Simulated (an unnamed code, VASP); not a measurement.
# Se in VASP and in the unnamed code

File INCAR:

```
SYSTEM = Se
PREC = Accurate
ENCUT = 520
EDIFF = 1E-6
ISMEAR = 0
SIGMA = 0.03
LREAL = .False.
LASPH = .True.
NELM = 60
ALGO = Normal
ISIF = 2
LWAVE = .False.
LCHARG = .True.
GGA = PS
IVDW = 12
LELF = .True.
LVHAR = .True.
NBANDS = 16
```

KPOINTS

```
Automatic mesh
0
Gamma
  12 12 8
  0 0 0
```

Contents of POSCAR:

```
Se
1.0
    3.9187886789      0.0000000000      0.0000000000
   -1.9593943394      3.3937705480      0.0000000000
    0.0000000000      0.0000000000      4.7832734615
Se
3
Direct
    0.2610773134      0.0000000000      0.3333333333
    0.0000000000      0.2610773134      0.6666666667
    0.7389226866      0.7389226866      0.0000000000
```

Input for the unnamed code:

```yaml
crystal:
  lattice:
    - [3.9187886789, 0.0, 0.0]
    - [-1.9593943394, 3.393770548, 0.0]
    - [0.0, 0.0, 4.7832734615]
  atoms:
    - { symbol: Se, position: [0.2610773134, 0.0, 0.3333333333] }
    - { symbol: Se, position: [0.0, 0.2610773134, 0.6666666667] }
    - { symbol: Se, position: [0.7389226866, 0.7389226866, 0.0] }
basis:
  ecutwfc: 420
kpoints:
  mp_grid: { grid: [12, 12, 8] }
hamiltonian:
  xc: pbesol
  dispersion: d3bj
scf:
  occupations: { method: gaussian, width: 0.03 }
output:
  forces: true
  stress: true
  eigenvalues: true
```

Alike in both runs: task single point; functional PBEsol; dispersion D3(BJ); k mesh 12 × 12 × 8; occupations gaussian, width 0.03 eV; no spin polarisation.

|  | VASP | unnamed code |
| --- | --- | --- |
| version | VASP 6.6.1 | unnamed code |
| potentials or method | VASP PAW PBE potentials, release 64 (Se) | scalar-relativistic, plane waves, PAW |
| plane-wave cutoff (eV) | 520 | 420 |
| valence electrons in the cell | 18 | 48 |

|  | VASP | unnamed code | unnamed code less VASP |
| --- | --- | --- | --- |
| gap on the k mesh at the Fermi level (eV) | 0.13 | 0.14 | +0.002 |
| least direct gap on the mesh (eV) | 0.84 | 0.85 | +0.009 |
| pressure (GPa) | 7.2 | 6.9 | -0.30 |
| traceless stress, the component that is largest in VASP (GPa) | 3.93 | 3.84 | -0.087 |
| rms of the force components (eV/Å) | 0.289 | 0.264 | -0.0249 |

VASP's potentials were made for PBE, not for PBEsol. Atom by atom the forces differ by 0.025 eV/Å (rms over components). VASP's potentials hold 18 valence electrons a cell and the unnamed code's 48, so a difference there can come from the potentials and not from the codes.

How long it took:

- unnamed code: 8.8 s of wall time on 1 thread of an Intel Xeon 6975P-C (Granite Rapids), started by `dft run input.yaml --threads 1 --pin off --max-ram 2048MiB --backend cpu --events-out ev --progress --plain --runs-dir out`.

Each time is that of a single run on a shared host, so it is rough. A run may also have computed things that aren't shown. The unnamed code was a development build.
